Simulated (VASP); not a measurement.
Input of a VASP 6.6.1 run:

INCAR

```
SYSTEM = Al7N
PREC = Accurate
ENCUT = 600
EDIFF = 1E-6
ISMEAR = 0
SIGMA = 0.2
LREAL = .FALSE.
LASPH = .TRUE.
NELM = 120
ALGO = Normal
ISIF = 2
LWAVE = .FALSE.
LCHARG = .FALSE.
GGA = PE
NBANDS = 23
GGA_COMPAT = .FALSE.
```

KPOINTS

```
regular mesh
0
G
  3 3 4
  0 0 0
```

Contents of POSCAR:

```
Al7N
1.0
    7.4355951233      0.0000000000      0.0000000000
   -3.7177975617      6.4394142690      0.0000000000
    0.0000000000      0.0000000000      3.4893523460
Al N
7 1
Direct
    0.7874815338      0.5749630675      0.5000000000
    0.4250369325      0.2125184662      0.5000000000
    0.7874815338      0.2125184662      0.5000000000
    0.2125184662      0.4250369325      0.5000000000
    0.5749630675      0.7874815338      0.5000000000
    0.2125184662      0.7874815338      0.5000000000
    0.0000000000      0.0000000000      0.5000000000
    0.0000000000      0.0000000000      0.0000000000
```

Potentials or basis: VASP PAW PBE potentials, release 64 (Al, N).

The run is started by

```sh
$ cat potpaw_PBE.64/Al/POTCAR potpaw_PBE.64/N/POTCAR > POTCAR
$ mpirun -np 1 vasp_std > vasp.out
```

Problem. Predict the largest force.

Solution. 0.005 eV/Å.

Problem. What does it give for the band gap on the k mesh?

Solution. Zero (bands 13 and 14 overlap by 2.16 eV).

Problem. Estimate the pressure.

Solution. -0.1 GPa.

Forces in eV/Å, atoms in the order of the input:
```
Al   0.000 -0.005  0.000
Al   0.004  0.002  0.000
Al  -0.004  0.002  0.000
Al   0.000  0.005  0.000
Al  -0.004 -0.002  0.000
Al   0.004 -0.002  0.000
Al   0.000  0.000  0.000
N    0.000  0.000  0.000
```

Caveat: the k points lie up to 0.45 Å⁻¹ apart, too coarse for converged energies and pressures of a metal.

Time and hardware: the PBE single point behind this (8 atoms in its input) took 1.7 min (wall time) on one MPI rank of Intel Xeon 8481C. The host was shared with other jobs, which can slow a run.
